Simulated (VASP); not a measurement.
# Ta2S (P4/mmm) in VASP: a series of runs, part 2 of 2

VASP 6.6.1.

### 3 Single point, PBE-based screened hybrid with 50 % exact exchange

The input, POSCAR:

```
Ta2S
1.0
    2.8048100000      0.0000000000      0.0000000000
    0.0000000000      2.8048100000      0.0000000000
    0.0000000000      0.0000000000      7.5337200000
Ta S
2 1
Direct
    0.5000000000      0.5000000000      0.1859300000
    0.5000000000      0.5000000000      0.8140700000
    0.5000000000      0.5000000000      0.5000000000
```

The input, INCAR.step1:

```
PREC     = Accurate       # precision mode
ENCUT    = 520            # plane-wave cutoff, eV
EDIFF    = 1E-5           # SCF threshold, eV
ISMEAR   = -1             # smearing method
SIGMA    = 0.05           # smearing width, eV
LREAL    = F              # projectors in reciprocal space
LASPH    = T              # aspherical terms in the spheres
NELM     = 100            # most SCF steps
ALGO     = Normal         # electronic algorithm
ISIF     = 2              # what is computed and relaxed
LWAVE    = T              # write WAVECAR
NBANDS   = 21             # bands
GGA      = PE             # functional
```

The input, INCAR.step2:

```
PREC     = Accurate       # precision mode
ENCUT    = 520            # plane-wave cutoff, eV
EDIFF    = 1E-6           # SCF threshold, eV
ISMEAR   = -1             # smearing method
SIGMA    = 0.05           # smearing width, eV
LREAL    = F              # projectors in reciprocal space
LASPH    = T              # aspherical terms in the spheres
NELM     = 100            # most SCF steps
ALGO     = Normal         # electronic algorithm
ISIF     = 2              # what is computed and relaxed
LWAVE    = F              # write WAVECAR
LCHARG   = T              # write CHGCAR
GGA      = PE             # functional
LHFCALC  = T              # exact exchange
AEXX     = 0.5            # exact-exchange fraction
HFSCREEN = 0.2            # screening, 1/A
PRECFOCK = Normal       
LELF     = T              # ELF
LVHAR    = T            
NBANDS   = 21             # bands
ISTART   = 1
```

The input, KPOINTS:

```
Automatic mesh
0
Gamma
  5 5 2
```

Potentials or basis: VASP PAW PBE potentials, release 64 (Ta_pv, S).

On the command line:

```
$ cat potpaw_PBE.64/Ta_pv/POTCAR potpaw_PBE.64/S/POTCAR > POTCAR
$ cp INCAR.step1 INCAR
$ mpirun -np 1 vasp_std > vasp.out
$ cp INCAR.step2 INCAR
$ mpirun -np 1 vasp_std > vasp.out
```

OUTCAR:

```text
PREC = Accurate
   ENCUT = 520
   EDIFF = 1E-6
   ISMEAR = -1
   LREAL = F
   LASPH = T
   NELM = 100
   ISIF = 2
   GGA = PE
   LHFCALC = T
   AEXX = 0.5
   HFSCREEN = 0.2
   PRECFOCK = Normal
   ISTART = 1

 ion  position               nearest neighbor table
   1  0.500  0.500  0.186-   3 2.37   2 2.80
   2  0.500  0.500  0.814-   3 2.37   1 2.80
   3  0.500  0.500  0.500-   1 2.37   2 2.37
[... 476 lines left out ...]

------------------------ aborting loop because EDIFF is reached ----------------------------------------

  FORCE on cell =-STRESS in cart. coord.  units (eV):
  Direction    XX          YY          ZZ          XY          YZ          ZX
  --------------------------------------------------------------------------------------
  -------------------------------------------------------------------------------------
  Total       -2.7511448     -2.7511448      0.2585173      0.0000000      0.0000000      0.0000000
  in kB      -74.3716920    -74.3716920      6.9884989      0.0000000      0.0000000      0.0000000
  external PRESSURE =     -47.2516284 kB  Pullay stress =       0.0000000 kB

 VOLUME and BASIS-vectors are now :
 -----------------------------------------------------------------------------
  energy-cutoff  :      520.00
  volume of cell :       59.27
      direct lattice vectors                 reciprocal lattice vectors
     2.804810000  0.000000000  0.000000000     0.356530389  0.000000000  0.000000000
     0.000000000  2.804810000  0.000000000     0.000000000  0.356530389  0.000000000
     0.000000000  0.000000000  7.533720000     0.000000000  0.000000000  0.132736550

 POSITION                                       TOTAL-FORCE (eV/Angst)
 -----------------------------------------------------------------------------------
      1.40240      1.40240      1.40074        -0.000000      0.000000     -0.001972
      1.40240      1.40240      6.13298         0.000000     -0.000000      0.001972
      1.40240      1.40240      3.76686        -0.000000     -0.000000      0.000000
 -----------------------------------------------------------------------------------
    total drift:                               -0.000014      0.000003      0.000000

  FREE ENERGIE OF THE ION-ELECTRON SYSTEM (eV)
  ---------------------------------------------------
  free  energy   TOTEN  =       -34.0548746091 eV

  energy  without entropy=      -34.0397181092  energy(sigma->0) =      -34.04729636
```

OUTCAR.step1:

```text
PREC = Accurate
   ENCUT = 520
   EDIFF = 1E-5
   ISMEAR = -1
   LREAL = F
   LASPH = T
[... 498 lines left out ...]
      1.40240      1.40240      1.40074        -0.000000      0.000000     -0.627147
      1.40240      1.40240      6.13298         0.000000     -0.000000      0.627147
      1.40240      1.40240      3.76686         0.000000     -0.000000      0.000000
 -----------------------------------------------------------------------------------
    total drift:                                0.000000     -0.000000      0.000000

  FREE ENERGIE OF THE ION-ELECTRON SYSTEM (eV)
  ---------------------------------------------------
  free  energy   TOTEN  =       -25.4247743874 eV

  energy  without entropy=      -25.3968212756  energy(sigma->0) =      -25.41079783
```

Wall time 29 min (1 thread of Intel Xeon Platinum 8259CL at 2.50GHz (Skylake/Cascade Lake), shared host); peak memory 0.29 GiB.

Results:

```yaml
Free_energy: -34.0549 eV
Pressure: -4.7 GPa
Band_gap_on_the_k_mesh: zero (bands 14 and 15 overlap by 1.57 eV)
```

Levels at points of the mesh, in eV from the Fermi level:
```csv
k point,band 12,band 13,band 14,band 15,band 16,band 17
"(0.00, 0.00, 0.00)",-3.09,-2.71,0.04,0.04,5.18,5.18
"(0.00, 0.00, 0.50)",-3.12,-1.98,0.16,0.16,3.98,3.98
```

Caveat: the k points lie up to 0.45 Å⁻¹ apart, too coarse for converged energies and pressures of a metal; the PAW data sets were made with another functional, which shifts forces and pressure a little; spin-orbit coupling is left out, which moves the levels of the heavy elements.
